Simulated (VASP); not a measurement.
# BAs (zincblende type) (F-43m) in VASP: a series of runs

Runs on BAs (zincblende type). Level: LDA. Tasks: single point.

Everything below comes from runs of VASP 6.6.1. Logs are shortened: lines on timing, memory, paths and dates and some standing lists are left out, and cuts for length are marked.

## (1) The cell of the first run

The structure is cubic, space group F-43m (No. 216). The conventional cell has a = 4.733 Å, b = 4.733 Å, c = 4.733 Å, α = 90.00°, β = 90.00°, γ = 90.00°. Within 2.7 Å of B (site symmetry -43m) lie 4 As at 2.05 Å. As (site symmetry -43m) has 4 B at 2.05 Å within 2.7 Å.

## (2) Single point, LDA (13.25 Å³/atom)

INCAR

```
SYSTEM = BAs
  ALGO = Normal
  EDIFF = 1E-6
  ENCUT = 500
  GGA_COMPAT = .False.
  ISIF = 2
  ISMEAR = -1
  LASPH = .True.
  LCHARG = .False.
  LREAL = .False.
  LWAVE = .False.
  NBANDS = 11
  NELM = 120
  PREC = Accurate
  SIGMA = 0.05
```

KPOINTS

```
k-points
0
Gamma
  15 15 15
  0 0 0
```

POSCAR

```
BAs
1.0
    0.0000000000      2.3662817983      2.3662817983
    2.3662817983      0.0000000000      2.3662817983
    2.3662817983      2.3662817983      0.0000000000
B As
1 1
Direct
    0.0000000000      0.0000000000      0.0000000000
    0.2500000000      0.2500000000      0.2500000000
```

Potentials or basis: VASP PAW LDA potentials, release 64 (B, As).

Started as:

```
cat potpaw_LDA.64/B/POTCAR potpaw_LDA.64/As/POTCAR > POTCAR
mpirun -np 1 vasp_std > vasp.out
```

OUTCAR:

```text
SYSTEM = BAs
   EDIFF = 1E-6
   ENCUT = 500
   ISIF = 2
   ISMEAR = -1
   LASPH = .True.
   LREAL = .False.
   NELM = 120
   PREC = Accurate

 ion  position               nearest neighbor table
   1  0.000  0.000  0.000-   2 2.05   2 2.05   2 2.05   2 2.05
   2  0.250  0.250  0.250-   1 2.05   1 2.05   1 2.05   1 2.05

  LATTYP: Found a face centered cubic cell.
 ALAT       =     4.7325635966

  Lattice vectors:

 A1 = (   0.0000000000,   2.3662817983,   2.3662817983)
 A2 = (   2.3662817983,   0.0000000000,   2.3662817983)
 A3 = (   2.3662817983,   2.3662817983,   0.0000000000)

Analysis of symmetry for initial positions (statically):
=====================================================================
 Subroutine PRICEL returns:
 Original cell was already a primitive cell.

 Routine SETGRP: Setting up the symmetry group for a
 face centered cubic supercell.

 Subroutine GETGRP returns: Found 24 space group operations
 (whereof 24 operations were pure point group operations)
 out of a pool of 48 trial point group operations.

The static configuration has the point symmetry T_d .

Analysis of symmetry for dynamics (positions and initial velocities):
=====================================================================
 Subroutine PRICEL returns:
 Original cell was already a primitive cell.

 Routine SETGRP: Setting up the symmetry group for a
 face centered cubic supercell.

 Subroutine GETGRP returns: Found 24 space group operations
 (whereof 24 operations were pure point group operations)
 out of a pool of 48 trial point group operations.

The dynamic configuration has the point symmetry T_d .

 Subroutine INISYM returns: Found 24 space group operations
 (whereof 24 operations are pure point group operations),
 and found     1 'primitive' translations

----------------------------------------------------------------------------------------

                                     Primitive cell

  volume of cell :      26.4990

  direct lattice vectors                    reciprocal lattice vectors
     0.000000000  2.366281798  2.366281798    -0.211301968  0.211301968  0.211301968
     2.366281798  0.000000000  2.366281798     0.211301968 -0.211301968  0.211301968
     2.366281798  2.366281798  0.000000000     0.211301968  0.211301968 -0.211301968

  length of vectors
     3.346427812  3.346427812  3.346427812     0.365985744  0.365985744  0.365985744

  position of ions in fractional coordinates (direct lattice)
     0.000000000  0.000000000  0.000000000
     0.250000000  0.250000000  0.250000000

  ion indices of the primitive-cell ions
   primitive index   ion index
                 1           1
                 2           2

----------------------------------------------------------------------------------------

 KPOINTS: k-points

Automatic generation of k-mesh.
 Grid dimensions read from file:
 generate k-points for:   15   15   15

 Generating k-lattice:

  Cartesian coordinates                     Fractional coordinates (reciprocal lattice)
    -0.014086798  0.014086798  0.014086798     0.066666667  0.000000000  0.000000000
     0.014086798 -0.014086798  0.014086798     0.000000000  0.066666667  0.000000000
     0.014086798  0.014086798 -0.014086798     0.000000000  0.000000000  0.066666667

  Length of vectors
     0.024399050  0.024399050  0.024399050

  Shift w.r.t. Gamma in fractional coordinates (k-lattice)
     0.000000000  0.000000000  0.000000000

 Subroutine IBZKPT returns following result:
 ===========================================

 Found    120 irreducible k-points:

 Following reciprocal coordinates:
            Coordinates               Weight
  0.000000  0.000000  0.000000      1.000000
  0.066667  0.000000  0.000000      8.000000
  0.133333  0.000000  0.000000      8.000000
  0.200000  0.000000  0.000000      8.000000
  0.266667  0.000000  0.000000      8.000000
  0.333333  0.000000  0.000000      8.000000
[... 16 lines left out ...]
  0.133333  0.133333  0.000000      6.000000
  0.200000  0.133333  0.000000     24.000000
 [... further k-points ...]
   k-points           NKPTS =    120   k-points in BZ     NKDIM =    120   number of bands    NBANDS=     11
   number of dos      NEDOS =    301   number of ions     NIONS =      2
   total plane-waves  NPLWV =  13824
   dimension x,y,z NGX =    24 NGY =   24 NGZ =   24
   dimension x,y,z NGXF=    48 NGYF=   48 NGZF=   48
   ions per type =               1   1
   NGX,Y,Z   is equivalent  to a cutoff of  11.92, 11.92, 11.92 a.u.
   NGXF,Y,Z  is equivalent  to a cutoff of  23.85, 23.85, 23.85 a.u.
 SYSTEM =  BAs
   PREC   = accura    normal or accurate (medium, high low for compatibility)
   ISTART =      0    job   : 0-new  1-cont  2-samecut
   ICHARG =      2    charge: 1-file 2-atom 10-const
   ISPIN  =      1    spin polarized calculation?
   LNONCOLLINEAR =      F non collinear calculations
   LSORBIT =      F    spin-orbit coupling
   LASPH  =      T    aspherical Exc in radial PAW
   ENCUT  =  500.0 eV  36.75 Ry    6.06 a.u.   6.10  6.10  6.10*2*pi/ulx,y,z
   NELM   =    120;   NELMIN=  2; NELMDL= -5     # of ELM steps
   EDIFF  = 0.1E-05   stopping-criterion for ELM
   LREAL  =      F    real-space projection
   EDIFFG = 0.1E-04   stopping-criterion for IOM
   NSW    =      0    number of steps for IOM
   IBRION =     -1    ionic relax: 0-MD 1-quasi-New 2-CG
   NFREE  =      0    steps in history (QN), initial steepest desc. (CG)
   ISIF   =      2    stress and relaxation
   ISYM   =      2    0-nonsym 1-usesym 2-fastsym
   POTIM  = 0.5000    time-step for ionic-motion
   TEBEG  =    0.0;   TEEND  =   0.0 temperature during run
   PSTRESS=    0.0 pullay stress
   NELECT =       8.0000    total number of electrons
   NUPDOWN=      -1.0000    fix difference up-down
   EMIN   =  10.00;   EMAX   =-10.00  energy-range for DOS
   EFERMI =   0.00;   METHOD = LEGACY
   ISMEAR =    -1;   SIGMA  =   0.05  broadening in eV -4-tet -1-fermi 0-gaus
   EFERMI_NEDOS =   21; number of points for ismear=-14 and -15
   IALGO  =     38    algorithm
   IMIX   =      4    mixing-type and parameters
     AMIX     =   0.40;   BMIX     =  1.00
     AMIX_MAG =   1.60;   BMIX_MAG =  1.00
  volume/ion in A,a.u.               =      13.25        89.41
  Fermi-wavevector in a.u.,A,eV,Ry     =   1.098234  2.075362 16.410242  1.206119
  Thomas-Fermi vector in A             =   2.234608
   LORBIT       =      0    0 simple, 1 ext, 2 COOP (PROOUT), +10 PAW based schemes
   GGA     = CA    functional components
   LHFCALC =     F    Hartree Fock is set to
   AEXX    =    0.0000 exact exchange contribution
   IVDW    =     0    specifies the selected vdW correction
   LEPSILON=     F    determine dielectric tensor
   LRPA    =     F    only Hartree local field effects (RPA)
 non-spin polarized calculation
  energy-cutoff  :      500.00
  volume of cell :       26.50
 maximum number of plane-waves:       685
   NGX = 13   NGY = 13   NGZ = 13

 number of electron       8.0000001 magnetization

 Free energy of the ion-electron system (eV)
  ---------------------------------------------------
  ext. energy  EPLUGINS =         0.00000000
  ---------------------------------------------------
  free energy    TOTEN  =       -12.92612579 eV

  energy without entropy =      -12.92612572  energy(sigma->0) =      -12.92612575

 E-fermi :   7.0128     XC(G=0): -10.9012

 val. band max:        6.4769347360   @ k =   0.0000   0.0000   0.0000
 cond. band min:       7.5740130574   @ k =   0.4000   0.4000   0.0000
 fundamental gap:      1.0970783214
 Fermi energy:         7.0127720501

 k-point     1 :       0.0000    0.0000    0.0000
  band No.  band energies     occupation
      1      -9.1567      2.00000
      2       6.4769      1.99996
      3       6.4769      1.99996
      4       6.4769      1.99996
      5       9.7629      0.00000
      6       9.7629      0.00000
      7       9.7629      0.00000
      8      11.5303      0.00000
      9      15.9761      0.00000
     10      19.6272      0.00000
     11      19.6272      0.00000

 k-point     2 :       0.0667    0.0000    0.0000
  band No.  band energies     occupation
      1      -9.0819      2.00000
      2       5.7629      2.00000
      3       6.3266      2.00000
      4       6.3266      2.00000
      5       9.9171      0.00000
      6       9.9593      0.00000
      7       9.9593      0.00000
      8      11.9043      0.00000
      9      16.2865      0.00000
     10      18.8992      0.00000
     11      18.8992      0.00000

 k-point     3 :       0.1333    0.0000    0.0000
  band No.  band energies     occupation
      1      -8.8590      2.00000
      2       4.2956      2.00000
      3       5.9760      2.00000
      4       5.9760      2.00000
      5       9.9389      0.00000
      6      10.4177      0.00000
      7      10.4177      0.00000
      8      12.8273      0.00000
      9      17.0583      0.00000
     10      18.0996      0.00000
     11      18.0996      0.00000

 k-point     4 :       0.2000    0.0000    0.0000
  band No.  band energies     occupation
      1      -8.4930      2.00000
      2       2.6674      2.00000
      3       5.5761      2.00000
      4       5.5761      2.00000
      5       9.8013      0.00000
      6      10.8994      0.00000
      7      10.8994      0.00000
      8      13.8310      0.00000
      9      17.6615      0.00000
     10      17.7127      0.00000
     11      17.7127      0.00000

 k-point     5 :       0.2667    0.0000    0.0000
  band No.  band energies     occupation
      1      -7.9956      2.00000
      2       1.0775      2.00000
      3       5.2123      2.00000
      4       5.2123      2.00000
      5       9.6347      0.00000
      6      11.2179      0.00000
      7      11.2180      0.00000
      8      14.6617      0.00000
      9      17.7515      0.00000
     10      17.8766      0.00000
     11      17.8766      0.00000
[... 211 lines left out ...]
 k-point    21 :      -0.1333    0.0667    0.0000
  band No.  band energies     occupation
      1      -8.6868      2.00000
      2       3.7260      2.00000
      3       5.0456      2.00000
      4       6.0934      2.00000
      5      10.1372      0.00000
      6      10.3239      0.00000
      7      10.9967      0.00000
      8      13.2011      0.00000
      9      17.1899      0.00000
     10      17.5670      0.00000
     11      18.3317      0.00000

 k-point    22 :      -0.0667    0.0667    0.0000
  band No.  band energies     occupation
      1      -8.9577      2.00000
      2       5.1074      2.00000
      3       5.6062      2.00000
      4       6.3465      2.00000
      5       9.9754      0.00000
      6      10.0344      0.00000
      7      10.5075      0.00000
      8      12.4058      0.00000
      9      16.7663      0.00000
     10      17.8903      0.00000
     11      18.6919      0.00000

 k-point    23 :       0.1333    0.1333    0.0000
  band No.  band energies     occupation
      1      -8.7592      2.00000
      2       4.9085      2.00000
      3       5.1624      2.00000
      4       5.1624      2.00000
      5       8.9573      0.00000
      6      11.4962      0.00000
      7      11.4962      0.00000
      8      12.3992      0.00000
      9      16.5315      0.00000
     10      17.5038      0.00000
     11      20.0579      0.00000

 k-point    24 :       0.2000    0.1333    0.0000
  band No.  band energies     occupation
      1      -8.4892      2.00000
      2       3.6488      2.00000
      3       4.7302      2.00000
      4       4.9808      2.00000
      5       8.9540      0.00000
      6      11.7100      0.00000
      7      12.1276      0.00000
      8      12.6966      0.00000
      9      16.4021      0.00000
     10      18.3313      0.00000
     11      19.8339      0.00000

 [... further k-points ...]

------------------------ aborting loop because EDIFF is reached ----------------------------------------

  FORCE on cell =-STRESS in cart. coord.  units (eV):
  Direction    XX          YY          ZZ          XY          YZ          ZX
  --------------------------------------------------------------------------------------
  -------------------------------------------------------------------------------------
  Total        0.1528926      0.1528926      0.1528926      0.0000000      0.0000000      0.0000000
  in kB        9.2441625      9.2441625      9.2441625      0.0000000      0.0000000      0.0000000
  external PRESSURE =       9.2441625 kB  Pullay stress =       0.0000000 kB

 VOLUME and BASIS-vectors are now :
 -----------------------------------------------------------------------------
  energy-cutoff  :      500.00
  volume of cell :       26.50
      direct lattice vectors                 reciprocal lattice vectors
     0.000000000  2.366281798  2.366281798    -0.211301968  0.211301968  0.211301968
     2.366281798  0.000000000  2.366281798     0.211301968 -0.211301968  0.211301968
     2.366281798  2.366281798  0.000000000     0.211301968  0.211301968 -0.211301968

 POSITION                                       TOTAL-FORCE (eV/Angst)
 -----------------------------------------------------------------------------------
      0.00000      0.00000      0.00000         0.000000      0.000000     -0.000000
      1.18314      1.18314      1.18314        -0.000000     -0.000000      0.000000
 -----------------------------------------------------------------------------------
    total drift:                                0.000000      0.000000      0.000000

  FREE ENERGIE OF THE ION-ELECTRON SYSTEM (eV)
  ---------------------------------------------------
  free  energy   TOTEN  =       -12.9261257943 eV

  energy  without entropy=      -12.9261257154  energy(sigma->0) =      -12.92612575
```

It took 13 s on 1 thread of Intel Xeon (Emerald Rapids), shared host; peak memory 0.15 GiB.

What came out:

```yaml
Free_energy: -12.9261 eV
Pressure: 0.9 GPa
Band_gap_on_the_k_mesh: 1.10 eV (least direct gap 3.29 eV)
```

Levels at points of the mesh, in eV from the valence-band top:
```csv
k point,band 1,band 2,band 3,band 4,band 5,band 6,band 7,band 8
"(0.00, 0.00, 0.00)",-15.63,0.00,0.00,0.00,3.29,3.29,3.29,5.05
```

Caveat: an odd mesh through Γ misses points on the zone boundary, where band edges can lie.

## (3) Single point, LDA (9.54 Å³/atom)

This run uses another cell than the first one, of 9.54 Å³/atom.

INCAR

```
  PREC = Accurate
  ENCUT = 500
  EDIFF = 1E-6
  ISMEAR = -1
  SIGMA = 0.05
  LREAL = False
  LASPH = True
  NELM = 120
  ALGO = Normal
  ISIF = 2
  LWAVE = False
  LCHARG = True
  GGA = CA
  LELF = True
  LVHAR = True
  NBANDS = 11
  GGA_COMPAT = False
```

KPOINTS

```
regular mesh
0
Gamma
  15 15 15
```

POSCAR

```
BAs
1.0
    0.0000000000      2.1208532966      2.1208532966
    2.1208532966      0.0000000000      2.1208532966
    2.1208532966      2.1208532966      0.0000000000
B As
1 1
Direct
    0.0000000000      0.0000000000      0.0000000000
    0.2500000000      0.2500000000      0.2500000000
```

Potentials or basis: VASP PAW LDA potentials, release 64 (B, As).

Started as:

```
cat potpaw_LDA.64/B/POTCAR potpaw_LDA.64/As/POTCAR > POTCAR
mpirun -np 1 vasp_std > vasp.out
```

Wall time 16 s (1 thread of Intel Xeon (Emerald Rapids), shared host); peak memory 0.15 GiB.

The run converged. Its results:

- Free energy: -11.1981 eV
- Pressure: 96.3 GPa
- Band gap on the k mesh: 0.79 eV (least direct gap 3.86 eV)

Levels at points of the mesh, in eV from the valence-band top:
```
           k point  band 2  band 3  band 4  band 5  band 6  band 7
(0.00, 0.00, 0.00)    0.00    0.00    0.00    3.86    3.86    3.86
```

Caveat: the cell stands under pressure; semilocal functionals underestimate gaps, and a narrow one can read as zero; an odd mesh through Γ misses points on the zone boundary, where band edges can lie.

## (4) Single point, LDA

This run uses another cell than the first one, of 12.45 Å³/atom.

INCAR

```
  ALGO = Normal
  EDIFF = 1E-6
  ENCUT = 500
  GGA = CA
  GGA_COMPAT = F
  ISIF = 2
  ISMEAR = -1
  LASPH = T
  LCHARG = F
  LREAL = F
  LWAVE = F
  NBANDS = 11
  NELM = 120
  PREC = Accurate
  SIGMA = 0.05
```

KPOINTS

```
k-points
0
Gamma
  15 15 15
```

POSCAR

```
BAs
1.0
    0.0000000000      2.3179767790      2.3179767790
    2.3179767790      0.0000000000      2.3179767790
    2.3179767790      2.3179767790      0.0000000000
B As
1 1
Direct
    0.0000000000      0.0000000000      0.0000000000
    0.2500000000      0.2500000000      0.2500000000
```

Started as:

```
cat potpaw_LDA.64/B/POTCAR potpaw_LDA.64/As/POTCAR > POTCAR
mpirun -np 1 vasp_std > vasp.out
```

It took 14 s on 1 thread of Intel Xeon 8481C, shared host; peak memory 0.15 GiB.

The run converged. Its results:

- Free energy: -12.8666 eV
- Pressure: 11.5 GPa
- Band gap on the k mesh: 1.04 eV (least direct gap 3.37 eV)

Levels at points of the mesh, in eV from the valence-band top:
| k point | band 1 | band 2 | band 3 | band 4 | band 5 | band 6 | band 7 | band 8 | band 9 |
| --- | --- | --- | --- | --- | --- | --- | --- | --- | --- |
| (0.00, 0.00, 0.00) | -16.22 | 0.00 | 0.00 | 0.00 | 3.37 | 3.37 | 3.37 | 5.87 | 9.83 |

Caveat: the cell stands under pressure; an odd mesh through Γ misses points on the zone boundary, where band edges can lie.

## (5) Summary

```tsv
cell	gap on the mesh (eV)	pressure (GPa)
a = 3.346 Å, angles 60.0°, 2 atoms	1.10	0.9
a = 2.999 Å, angles 60.0°, 2 atoms	0.79	96.3
a = 3.278 Å, angles 60.0°, 2 atoms	1.04	11.5
```

Alike in all rows: task single point; level LDA; potentials or basis VASP PAW LDA potentials, release 64 (B, As); no spin polarisation; k mesh 15 × 15 × 15; cutoff (eV) 500; smearing fermi-dirac 0.05 eV.

Caveats: an odd mesh through Γ misses points on the zone boundary, where band edges can lie; the cell stands under pressure (at least some runs); semilocal functionals underestimate gaps, and a narrow one can read as zero (at least some runs).

Total energies depend on the potentials used, so only differences within one code and one set of settings carry meaning.
